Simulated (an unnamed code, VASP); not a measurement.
One calculation of MgCd2O3, two programs

Contents of INCAR:

```
SYSTEM = MgCd2O3
PREC = Accurate ; ENCUT = 600
EDIFF = 1E-6 ; ISMEAR = 0
SIGMA = 0.1 ; LREAL = .FALSE.
LASPH = .TRUE. ; NELM = 60
ALGO = Normal ; ISIF = 3
LWAVE = .FALSE. ; LCHARG = .FALSE.
GGA = PE ; IBRION = 2
NSW = 90 ; EDIFFG = -0.04
```

The input KPOINTS:

```
Automatic mesh
0
G
  6 6 2
  0 0 0
```

Contents of POSCAR:

```
MgCd2O3
1.0
    3.5157431900      0.0000000000      0.0000000000
   -1.7578715900      3.0447229100      0.0000000000
    0.0000000000      0.0000000000      8.6117768800
Mg Cd O
1 2 3
Direct
    0.0000000000      0.0000000000      0.5000000000
    0.6666666700      0.3333333300      0.8333333300
    0.3333333300      0.6666666700      0.1666666700
    0.3333333300      0.6666666700      0.6666666700
    0.6666666700      0.3333333300      0.3333333300
    0.0000000000      0.0000000000      0.0000000000
```

Input for the unnamed code:

```yaml
crystal:
  lattice:
    - [3.51574319, 0.0, 0.0]
    - [-1.75787159, 3.04472291, 0.0]
    - [0.0, 0.0, 8.61177688]
  atoms:
    - { symbol: Mg, position: [0.0, 0.0, 0.5] }
    - { symbol: Cd, position: [0.66666667, 0.33333333, 0.83333333] }
    - { symbol: Cd, position: [0.33333333, 0.66666667, 0.16666667] }
    - { symbol: O, position: [0.33333333, 0.66666667, 0.66666667] }
    - { symbol: O, position: [0.66666667, 0.33333333, 0.33333333] }
    - { symbol: O, position: [0.0, 0.0, 0.0] }
basis:
  ecutwfc: 420
kpoints:
  mp_grid: { grid: [6, 6, 2] }
hamiltonian:
  xc: pbe
scf:
  occupations: { method: gaussian, width: 0.1 }
  lower_state_search: "off"
output:
  forces: true
  stress: true
  eigenvalues: true
relax:
  adjacent_minimum: "off"
  f_tol: 0.04
  max_steps: 70
  cell: { stress_tol: 0.4 }
```

Alike in both runs: task relaxation of cell and atoms; functional PBE; k mesh 6 × 6 × 2; occupations gaussian, width 0.1 eV; no spin polarisation.

|  | VASP | unnamed code |
| --- | --- | --- |
| version | VASP 6.6.1 | unnamed code |
| potentials or method | VASP PAW PBE potentials, release 64 (Mg, Cd, O), cutoff 600 eV | scalar-relativistic, plane waves, PAW |
| valence electrons in the cell | 44 | 68 |

|  | VASP | unnamed code | unnamed code less VASP |
| --- | --- | --- | --- |
| gap on the k mesh at the Fermi level, each at its own relaxed structure (eV) | 0.57 | 0.60 | +0.034 |
| relaxed volume (Å³/atom) | 12.28 | 12.24 | -0.045 |
| relaxed cell length with the largest relative difference (Å) | 3.242 | 3.237 | -0.0045 |

VASP's potentials hold 44 valence electrons a cell and the unnamed code's 68, so a difference there can come from the potentials and not from the codes.

Noted on VASP's run: the volume moved by over 15 %.

Cost of the runs:

- unnamed code: 32 s of wall time on 1 thread of an Intel Xeon at 2.7 GHz, started by `dft run input.yaml --threads 1 --pin off --max-ram 2560MiB --backend cpu --events-out ev --progress --plain --runs-dir out`.

Each time is that of a single run on a host shared with other jobs, which can slow it. The unnamed code's time covers its whole relaxation, of 8 steps. The unnamed code was a development build.
